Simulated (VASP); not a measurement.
Here is a VASP 6.6.1 calculation.

File POSCAR:

```
NbH2
1.0
    0.0000000000      2.2815000000      2.2815000000
    2.2815000000      0.0000000000      2.2815000000
    2.2815000000      2.2815000000      0.0000000000
Nb H
1 2
Direct
   -0.1125000000      0.0375000000      0.0375000000
    0.3625000000      0.2125000000      0.2125000000
    0.7500000000      0.7500000000      0.7500000000
```

File INCAR.step1:

```
SYSTEM = NbH2
PREC = Accurate
ENCUT = 440
ISMEAR = -1
SIGMA = 0.05
LREAL = .FALSE.
LASPH = .TRUE.
NELM = 120
NBANDS = 14
GGA = PE
ALGO = Normal
EDIFF = 1E-5
LWAVE = .TRUE.
LCHARG = .FALSE.
GGA_COMPAT = .FALSE.
```

Contents of INCAR.step2:

```
SYSTEM = NbH2
PREC = Accurate
ENCUT = 440
EDIFF = 1E-8
ISMEAR = -1
SIGMA = 0.05
LREAL = .FALSE.
LASPH = .TRUE.
NELM = 120
ALGO = Normal
ISIF = 2
LWAVE = .FALSE.
LCHARG = .FALSE.
METAGGA = R2SCAN
LMIXTAU = .TRUE.
LEFG = .TRUE.
NBANDS = 14
ISTART = 1
GGA_COMPAT = .FALSE.
```

KPOINTS

```
regular mesh
0
G
  11 11 11
  0 0 0
```

Potentials or basis: VASP PAW PBE potentials, release 64 (Nb_sv, H).

The run is started by

```console
$ cat potpaw_PBE.64/Nb_sv/POTCAR potpaw_PBE.64/H/POTCAR > POTCAR
$ cp INCAR.step1 INCAR
$ mpirun -np 1 vasp_std > vasp.out
$ cp INCAR.step2 INCAR
$ mpirun -np 1 vasp_std > vasp.out
```

Question: Estimate the largest force.

Answer: 11.652 eV/Å.

Question: Predict the pressure.

Answer: 24.0 GPa.

Question: Estimate the band gap on the k mesh.

Answer: Zero (an odd number of electrons rules out a gap without spin polarisation).

Electric field gradients, principal values (V/Å²):
| atom | least | middle | greatest (by size) |
| --- | --- | --- | --- |
| 1 Nb | 36.333 | 36.334 | -72.668 |
| 2 H | -18.311 | -18.315 | 36.626 |
| 3 H | 3.137 | 3.140 | -6.277 |

Caveat: the cell differs from its parent crystal (shortest bond scaled by 0.7); the cell stands under pressure; without QUAD_EFG the Cq values of the log hold for a quadrupole moment of 1 mb, not for the nuclei; the PAW data sets were made with another functional, which shifts forces and pressure a little.

Cost: the VASP run behind this (3 atoms in its input) needed 69 s on one MPI rank of Intel Xeon 6975P-C (Granite Rapids). The host was shared, so the time is rough.
